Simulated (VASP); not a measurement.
# CoSi2 (Fm-3m) in VASP: further runs

Runs on CoSi2. Level: r2SCAN. Tasks: single point.

Everything below comes from runs of VASP 6.6.1. Logs are shortened: lines on timing, memory, paths and dates and some standing lists are left out, and cuts for length are marked.

## (1) The cell of the first run

It takes space group Fm-3m (No. 225, cubic). The conventional cell has a = 5.356 Å, b = 5.356 Å, c = 5.356 Å, α = 90.00°, β = 90.00°, γ = 90.00°. Co (site symmetry m-3m) has 8 Si at 2.32 Å within 3.1 Å. Si (site symmetry -43m) has 4 Co at 2.32 Å and 6 Si at 2.68 Å within 3.1 Å.

## (2) Single point, r2SCAN, collinear spin, ferromagnetic start

Contents of POSCAR:

```
CoSi2
1.0
    0.0000000000      2.6780000000      2.6780000000
    2.6780000000      0.0000000000      2.6780000000
    2.6780000000      2.6780000000      0.0000000000
Co Si
1 2
Direct
    0.0000000000      0.0000000000      0.0000000000
    0.2500000000      0.2500000000      0.2500000000
    0.7500000000      0.7500000000      0.7500000000
```

Contents of INCAR.step1:

```
SYSTEM = CoSi2
PREC = Accurate
ENCUT = 660
ISMEAR = 1
SIGMA = 0.1
LREAL = .FALSE.
LASPH = .TRUE.
NELM = 200
ISPIN = 2
MAGMOM = 1.8 0 0
LMAXMIX = 4
NBANDS = 20
GGA = PE
ALGO = Normal
EDIFF = 1E-5
LWAVE = .TRUE.
LCHARG = .FALSE.
GGA_COMPAT = .FALSE.
```

Contents of INCAR.step2:

```
SYSTEM = CoSi2
PREC = Accurate
ENCUT = 660
EDIFF = 1E-6
ISMEAR = 1
SIGMA = 0.1
LREAL = .FALSE.
LASPH = .TRUE.
NELM = 200
ALGO = Normal
ISIF = 2
LWAVE = .FALSE.
LCHARG = .TRUE.
ISPIN = 2
MAGMOM = 1.8 0 0
LORBIT = 11
LMAXMIX = 4
METAGGA = R2SCAN
LMIXTAU = .TRUE.
LELF = .TRUE.
LVHAR = .TRUE.
NBANDS = 20
ISTART = 1
GGA_COMPAT = .FALSE.
```

Contents of KPOINTS:

```
regular mesh
0
G
  5 5 5
  0 0 0
```

Potentials or basis: VASP PAW PBE potentials, release 64 (Co, Si).

On the command line:

```bash
$ cat potpaw_PBE.64/Co/POTCAR potpaw_PBE.64/Si/POTCAR > POTCAR
$ cp INCAR.step1 INCAR
$ mpirun -np 1 vasp_std > vasp.out
$ cp INCAR.step2 INCAR
$ mpirun -np 1 vasp_std > vasp.out
```

OUTCAR:

```text
SYSTEM = CoSi2
   PREC = Accurate
   ENCUT = 660
   EDIFF = 1E-6
   ISMEAR = 1
   LREAL = .FALSE.
   LASPH = .TRUE.
   NELM = 200
   ISIF = 2
   ISPIN = 2
   LORBIT = 11
   METAGGA = R2SCAN
   ISTART = 1

 ion  position               nearest neighbor table
   1  0.000  0.000  0.000-   3 2.32   2 2.32   3 2.32   2 2.32   3 2.32   3 2.32   2 2.32   2 2.32

   2  0.250  0.250  0.250-   1 2.32   1 2.32   1 2.32   1 2.32   3 2.68   3 2.68   3 2.68   3 2.68
                             3 2.68   3 2.68
   3  0.750  0.750  0.750-   1 2.32   1 2.32   1 2.32   1 2.32   2 2.68   2 2.68   2 2.68   2 2.68
                             2 2.68   2 2.68

  LATTYP: Found a face centered cubic cell.
 ALAT       =     5.3560000000

  Lattice vectors:

 A1 = (   0.0000000000,   2.6780000000,   2.6780000000)
 A2 = (   2.6780000000,   0.0000000000,   2.6780000000)
 A3 = (   2.6780000000,   2.6780000000,   0.0000000000)

Analysis of symmetry for initial positions (statically):
=====================================================================
 Subroutine PRICEL returns:
 Original cell was already a primitive cell.

 Routine SETGRP: Setting up the symmetry group for a
 face centered cubic supercell.

 Subroutine GETGRP returns: Found 48 space group operations
 (whereof 48 operations were pure point group operations)
 out of a pool of 48 trial point group operations.

The static configuration has the point symmetry O_h .

Analysis of symmetry for dynamics (positions and initial velocities):
=====================================================================
 Subroutine PRICEL returns:
 Original cell was already a primitive cell.

 Routine SETGRP: Setting up the symmetry group for a
 face centered cubic supercell.

 Subroutine GETGRP returns: Found 48 space group operations
 (whereof 48 operations were pure point group operations)
 out of a pool of 48 trial point group operations.

The dynamic configuration has the point symmetry O_h .

Analysis of structural, dynamic, and magnetic symmetry:
=====================================================================
 Subroutine PRICEL returns:
 Original cell was already a primitive cell.

 Routine SETGRP: Setting up the symmetry group for a
 face centered cubic supercell.

 Subroutine GETGRP returns: Found 48 space group operations
 (whereof 48 operations were pure point group operations)
 out of a pool of 48 trial point group operations.

The overall configuration has the point symmetry O_h .

 Subroutine INISYM returns: Found 48 space group operations
 (whereof 48 operations are pure point group operations),
 and found     1 'primitive' translations

----------------------------------------------------------------------------------------

                                     Primitive cell

  volume of cell :      38.4115

  direct lattice vectors                    reciprocal lattice vectors
     0.000000000  2.678000000  2.678000000    -0.186706497  0.186706497  0.186706497
     2.678000000  0.000000000  2.678000000     0.186706497 -0.186706497  0.186706497
     2.678000000  2.678000000  0.000000000     0.186706497  0.186706497 -0.186706497

  length of vectors
     3.787263920  3.787263920  3.787263920     0.323385140  0.323385140  0.323385140

  position of ions in fractional coordinates (direct lattice)
     0.000000000  0.000000000  0.000000000
     0.250000000  0.250000000  0.250000000
     0.750000000  0.750000000  0.750000000

  ion indices of the primitive-cell ions
   primitive index   ion index
                 1           1
                 2           2
                 3           3

----------------------------------------------------------------------------------------

 KPOINTS: regular mesh

Automatic generation of k-mesh.
 Grid dimensions read from file:
 generate k-points for:    5    5    5

 Generating k-lattice:

  Cartesian coordinates                     Fractional coordinates (reciprocal lattice)
    -0.037341299  0.037341299  0.037341299     0.200000000  0.000000000  0.000000000
     0.037341299 -0.037341299  0.037341299     0.000000000  0.200000000  0.000000000
     0.037341299  0.037341299 -0.037341299     0.000000000  0.000000000  0.200000000

  Length of vectors
     0.064677028  0.064677028  0.064677028

  Shift w.r.t. Gamma in fractional coordinates (k-lattice)
     0.000000000  0.000000000  0.000000000

 Subroutine IBZKPT returns following result:
 ===========================================

 Found     10 irreducible k-points:

 Following reciprocal coordinates:
            Coordinates               Weight
  0.000000  0.000000  0.000000      1.000000
  0.200000  0.000000  0.000000      8.000000
  0.400000  0.000000  0.000000      8.000000
  0.200000  0.200000  0.000000      6.000000
  0.400000  0.200000  0.000000     24.000000
 -0.400000  0.200000  0.000000     24.000000
 -0.200000  0.200000  0.000000     12.000000
  0.400000  0.400000  0.000000      6.000000
 -0.400000  0.400000  0.000000     12.000000
 -0.400000  0.400000  0.200000     24.000000
   k-points           NKPTS =     10   k-points in BZ     NKDIM =     10   number of bands    NBANDS=     20
   number of dos      NEDOS =    301   number of ions     NIONS =      3
   total plane-waves  NPLWV =  32768
   dimension x,y,z NGX =    32 NGY =   32 NGZ =   32
   dimension x,y,z NGXF=    64 NGYF=   64 NGZF=   64
   ions per type =               1   2
   NGX,Y,Z   is equivalent  to a cutoff of  14.05, 14.05, 14.05 a.u.
   NGXF,Y,Z  is equivalent  to a cutoff of  28.09, 28.09, 28.09 a.u.
 SYSTEM =  CoSi2
   PREC   = accura    normal or accurate (medium, high low for compatibility)
   ISTART =      1    job   : 0-new  1-cont  2-samecut
   ICHARG =      0    charge: 1-file 2-atom 10-const
   ISPIN  =      2    spin polarized calculation?
   LNONCOLLINEAR =      F non collinear calculations
   LSORBIT =      F    spin-orbit coupling
   LASPH  =      T    aspherical Exc in radial PAW
   ENCUT  =  660.0 eV  48.51 Ry    6.96 a.u.   7.93  7.93  7.93*2*pi/ulx,y,z
   NELM   =    200;   NELMIN=  2; NELMDL=  0     # of ELM steps
   EDIFF  = 0.1E-05   stopping-criterion for ELM
   LREAL  =      F    real-space projection
   EDIFFG = 0.1E-04   stopping-criterion for IOM
   NSW    =      0    number of steps for IOM
   IBRION =     -1    ionic relax: 0-MD 1-quasi-New 2-CG
   NFREE  =      0    steps in history (QN), initial steepest desc. (CG)
   ISIF   =      2    stress and relaxation
   ISYM   =      2    0-nonsym 1-usesym 2-fastsym
   POTIM  = 0.5000    time-step for ionic-motion
   TEBEG  =    0.0;   TEEND  =   0.0 temperature during run
   PSTRESS=    0.0 pullay stress
   NELECT =      17.0000    total number of electrons
   NUPDOWN=      -1.0000    fix difference up-down
   EMIN   =  10.00;   EMAX   =-10.00  energy-range for DOS
   EFERMI =   0.00;   METHOD = LEGACY
   ISMEAR =     1;   SIGMA  =   0.10  broadening in eV -4-tet -1-fermi 0-gaus
   EFERMI_NEDOS =   21; number of points for ismear=-14 and -15
   IALGO  =     38    algorithm
   IMIX   =      4    mixing-type and parameters
     AMIX     =   0.40;   BMIX     =  1.00
     AMIX_MAG =   1.60;   BMIX_MAG =  1.00
  volume/ion in A,a.u.               =      12.80        86.40
  Fermi-wavevector in a.u.,A,eV,Ry     =   1.247586  2.357596 21.177078  1.556471
  Thomas-Fermi vector in A             =   2.381712
   LORBIT       =     11    0 simple, 1 ext, 2 COOP (PROOUT), +10 PAW based schemes
   METAGGA = R2SCAN    functional components
   LHFCALC =     F    Hartree Fock is set to
   AEXX    =    0.0000 exact exchange contribution
   IVDW    =     0    specifies the selected vdW correction
   LEPSILON=     F    determine dielectric tensor
   LRPA    =     F    only Hartree local field effects (RPA)
 spin polarized calculation
 Methfessel and Paxton  Order N= 1 SIGMA  =   0.10
  energy-cutoff  :      660.00
  volume of cell :       38.41
 maximum number of plane-waves:      1491
   NGX = 15   NGY = 15   NGZ = 15

 number of electron      16.9999998 magnetization      -0.0000004

 number of electron      16.9999998 magnetization       0.0000001

 Free energy of the ion-electron system (eV)
  ---------------------------------------------------
  ext. energy  EPLUGINS =         0.00000000
  ---------------------------------------------------
  free energy    TOTEN  =       -31.96296922 eV

  energy without entropy =      -31.96165869  energy(sigma->0) =      -31.96253238

 E-fermi :   9.8760     XC(G=0): -12.5413

 val. band max:        9.8256717719   @ k =   0.2000   0.0000   0.0000
 cond. band min:       9.9143972039   @ k =   0.4000   0.0000   0.0000
 fundamental gap:      0.0887254320
 Fermi energy:         9.8759529015

 spin component 1

 k-point     1 :       0.0000    0.0000    0.0000
  band No.  band energies     occupation
      1      -3.7905      1.00000
      2       5.7785      1.00000
      3       5.7785      1.00000
      4       5.7785      1.00000
      5       8.0435      1.00000
      6       8.0435      1.00000
[... 12 lines left out ...]
     19      21.3683      0.00000
[... 190 lines left out ...]
      3       4.3195      1.00000
      4       4.4455      1.00000
      5       7.2250      1.00000
      6       7.7656      1.00000
[... 12 lines left out ...]
     19      26.1266      0.00000
     20      27.4129      0.00000
 Fermi energy:         9.8759529015

 spin component 2

 k-point     1 :       0.0000    0.0000    0.0000
  band No.  band energies     occupation
      1      -3.7905      1.00000
      2       5.7785      1.00000
      3       5.7785      1.00000
      4       5.7785      1.00000
      5       8.0435      1.00000
      6       8.0435      1.00000
[... 12 lines left out ...]
     19      21.3683      0.00000
[... 191 lines left out ...]
      4       4.4455      1.00000
      5       7.2250      1.00000
      6       7.7656      1.00000
[... 12 lines left out ...]
     19      26.1266      0.00000
     20      27.4129      0.00000

------------------------ aborting loop because EDIFF is reached ----------------------------------------

  FORCE on cell =-STRESS in cart. coord.  units (eV):
  Direction    XX          YY          ZZ          XY          YZ          ZX
  --------------------------------------------------------------------------------------
  -------------------------------------------------------------------------------------
  Total       -0.9764955     -0.9764955     -0.9764955      0.0000000      0.0000000      0.0000000
  in kB      -40.7304427    -40.7304427    -40.7304427      0.0000000      0.0000000      0.0000000
  external PRESSURE =     -40.7304427 kB  Pullay stress =       0.0000000 kB

 VOLUME and BASIS-vectors are now :
 -----------------------------------------------------------------------------
  energy-cutoff  :      660.00
  volume of cell :       38.41
      direct lattice vectors                 reciprocal lattice vectors
     0.000000000  2.678000000  2.678000000    -0.186706497  0.186706497  0.186706497
     2.678000000  0.000000000  2.678000000     0.186706497 -0.186706497  0.186706497
     2.678000000  2.678000000  0.000000000     0.186706497  0.186706497 -0.186706497

 POSITION                                       TOTAL-FORCE (eV/Angst)
 -----------------------------------------------------------------------------------
      0.00000      0.00000      0.00000        -0.000000      0.000000      0.000000
      1.33900      1.33900      1.33900         0.000000      0.000000      0.000000
      4.01700      4.01700      4.01700        -0.000000     -0.000000     -0.000000
 -----------------------------------------------------------------------------------
    total drift:                                0.000000     -0.000000      0.000000

  FREE ENERGIE OF THE ION-ELECTRON SYSTEM (eV)
  ---------------------------------------------------
  free  energy   TOTEN  =       -31.9629692235 eV

  energy  without entropy=      -31.9616586890  energy(sigma->0) =      -31.96253238

 total charge

# of ion       s       p       d       tot
------------------------------------------
    1        0.561   0.750   7.616   8.927
    2        0.711   0.884   0.000   1.595
    3        0.711   0.884   0.000   1.595
--------------------------------------------------
tot          1.983   2.517   7.616  12.116

 magnetization (x)

# of ion       s       p       d       tot
------------------------------------------
    1       -0.000  -0.000   0.000  -0.000
    2       -0.000  -0.000   0.000  -0.000
    3       -0.000  -0.000   0.000  -0.000
--------------------------------------------------
tot         -0.000  -0.000   0.000  -0.000
```

It took 77 s on 1 thread of Intel Xeon 8481C, shared host; peak memory 0.22 GiB.

Results:

```yaml
Free_energy: -31.9630 eV
Pressure: -4.1 GPa
Net_moment: 0.00 μB per cell
Valence_electrons_inside_the_program's_atomic_spheres: Co 8.93; Si 1.59
```

Caveat: the k points lie up to 0.41 Å⁻¹ apart; the moments typed at the start vanished in this run; the PAW data sets were made with another functional, which shifts forces and pressure a little.

## (3) Single point, r2SCAN, collinear spin, ferromagnetic start

POSCAR is that of step 2.

Contents of INCAR.step1:

```
PREC = Accurate ; ENCUT = 660
ISMEAR = 1 ; SIGMA = 0.1
LREAL = F ; LASPH = T
NELM = 200 ; ISPIN = 2
MAGMOM = 1.8 0 0 ; LMAXMIX = 4
NBANDS = 20 ; GGA = PE
ALGO = Normal ; EDIFF = 1E-5
LWAVE = T ; LCHARG = F
GGA_COMPAT = F
```

Contents of INCAR.step2:

```
PREC = Accurate ; ENCUT = 660
EDIFF = 1E-6 ; ISMEAR = 1
SIGMA = 0.1 ; LREAL = F
LASPH = T ; NELM = 200
ALGO = Normal ; ISIF = 2
LWAVE = F ; LCHARG = F
ISPIN = 2 ; MAGMOM = 1.8 0 0
LORBIT = 11 ; LMAXMIX = 4
METAGGA = R2SCAN ; LMIXTAU = T
NBANDS = 20 ; ISTART = 1
GGA_COMPAT = F
```

Contents of KPOINTS:

```
regular mesh
0
Gamma
  3 3 3
```

Potentials or basis: VASP PAW PBE potentials, release 64 (Co, Si).

On the command line:

```bash
$ cat potpaw_PBE.64/Co/POTCAR potpaw_PBE.64/Si/POTCAR > POTCAR
$ cp INCAR.step1 INCAR
$ mpirun -np 1 vasp_std > vasp.out
$ cp INCAR.step2 INCAR
$ mpirun -np 1 vasp_std > vasp.out
```

OUTCAR:

```text
PREC = Accurate
   ENCUT = 660
   EDIFF = 1E-6
   ISMEAR = 1
   LREAL = F
   LASPH = T
   NELM = 200
   ISIF = 2
   ISPIN = 2
   LORBIT = 11
   METAGGA = R2SCAN
   ISTART = 1

 ion  position               nearest neighbor table
   1  0.000  0.000  0.000-   3 2.32   2 2.32   3 2.32   2 2.32   3 2.32   3 2.32   2 2.32   2 2.32

   2  0.250  0.250  0.250-   1 2.32   1 2.32   1 2.32   1 2.32   3 2.68   3 2.68   3 2.68   3 2.68
                             3 2.68   3 2.68
   3  0.750  0.750  0.750-   1 2.32   1 2.32   1 2.32   1 2.32   2 2.68   2 2.68   2 2.68   2 2.68
                             2 2.68   2 2.68

  LATTYP: Found a face centered cubic cell.
 ALAT       =     5.3560000000

  Lattice vectors:

 A1 = (   0.0000000000,   2.6780000000,   2.6780000000)
 A2 = (   2.6780000000,   0.0000000000,   2.6780000000)
 A3 = (   2.6780000000,   2.6780000000,   0.0000000000)

Analysis of symmetry for initial positions (statically):
[... 363 lines left out ...]

------------------------ aborting loop because EDIFF is reached ----------------------------------------

  FORCE on cell =-STRESS in cart. coord.  units (eV):
  Direction    XX          YY          ZZ          XY          YZ          ZX
  --------------------------------------------------------------------------------------
  -------------------------------------------------------------------------------------
  Total       -1.1348468     -1.1348468     -1.1348468      0.0000000      0.0000000      0.0000000
  in kB      -47.3354046    -47.3354046    -47.3354046      0.0000000      0.0000000      0.0000000
  external PRESSURE =     -47.3354046 kB  Pullay stress =       0.0000000 kB

 VOLUME and BASIS-vectors are now :
 -----------------------------------------------------------------------------
  energy-cutoff  :      660.00
  volume of cell :       38.41
      direct lattice vectors                 reciprocal lattice vectors
     0.000000000  2.678000000  2.678000000    -0.186706497  0.186706497  0.186706497
     2.678000000  0.000000000  2.678000000     0.186706497 -0.186706497  0.186706497
     2.678000000  2.678000000  0.000000000     0.186706497  0.186706497 -0.186706497

 POSITION                                       TOTAL-FORCE (eV/Angst)
 -----------------------------------------------------------------------------------
      0.00000      0.00000      0.00000        -0.000000     -0.000000     -0.000000
      1.33900      1.33900      1.33900         0.000000      0.000000      0.000000
      4.01700      4.01700      4.01700        -0.000000     -0.000000     -0.000000
 -----------------------------------------------------------------------------------
    total drift:                                0.000000     -0.000000      0.000000

  FREE ENERGIE OF THE ION-ELECTRON SYSTEM (eV)
  ---------------------------------------------------
  free  energy   TOTEN  =       -31.8244936238 eV

  energy  without entropy=      -31.8188209895  energy(sigma->0) =      -31.82260275

 total charge

# of ion       s       p       d       tot
------------------------------------------
    1        0.565   0.765   7.595   8.925
    2        0.700   0.890   0.000   1.590
    3        0.700   0.890   0.000   1.590
--------------------------------------------------
tot          1.965   2.545   7.595  12.106

 magnetization (x)

# of ion       s       p       d       tot
------------------------------------------
    1        0.002   0.084   0.061   0.147
    2        0.001   0.049   0.000   0.049
    3        0.001   0.049   0.000   0.049
--------------------------------------------------
tot          0.004   0.181   0.061   0.246
```

OUTCAR.step1:

```text
PREC = Accurate
   ENCUT = 660
   ISMEAR = 1
   LREAL = F
[... 409 lines left out ...]
      0.00000      0.00000      0.00000         0.000000      0.000000      0.000000
      1.33900      1.33900      1.33900        -0.000000     -0.000000     -0.000000
      4.01700      4.01700      4.01700         0.000000      0.000000      0.000000
 -----------------------------------------------------------------------------------
    total drift:                                0.000000     -0.000000      0.000000

  FREE ENERGIE OF THE ION-ELECTRON SYSTEM (eV)
  ---------------------------------------------------
  free  energy   TOTEN  =       -19.1141825723 eV

  energy  without entropy=      -19.1107801178  energy(sigma->0) =      -19.11304842
```

It took 38 s on 1 thread of Intel Xeon 8481C, shared host; peak memory 0.21 GiB.

What came out:

```yaml
Free_energy: -31.8245 eV
Pressure: -4.7 GPa
Net_moment: 0.42 μB per cell
Site_moments: Co +0.15; Si +0.05 μB
Valence_electrons_inside_the_program's_atomic_spheres: Co 8.93; Si 1.59
```

Levels at points of the mesh, in eV from the Fermi level:
Spin up:
| k point | band 5 | band 6 | band 7 | band 8 | band 9 | band 10 | band 11 | band 12 | band 13 | band 14 |
| --- | --- | --- | --- | --- | --- | --- | --- | --- | --- | --- |
| (0.00, 0.00, 0.00) | -2.44 | -2.44 | 0.77 | 3.09 | 3.09 | 3.09 | 3.18 | 3.18 | 3.18 | 5.71 |
Spin down:
```tsv
k point	band 6	band 7	band 8	band 9	band 10	band 11
(0.00, 0.00, 0.00)	-2.35	0.96	3.31	3.31	3.31	3.34
```

Caveat: the k points lie up to 0.68 Å⁻¹ apart; the PAW data sets were made with another functional, which shifts forces and pressure a little.

(Part 1 of 2 ends here.)
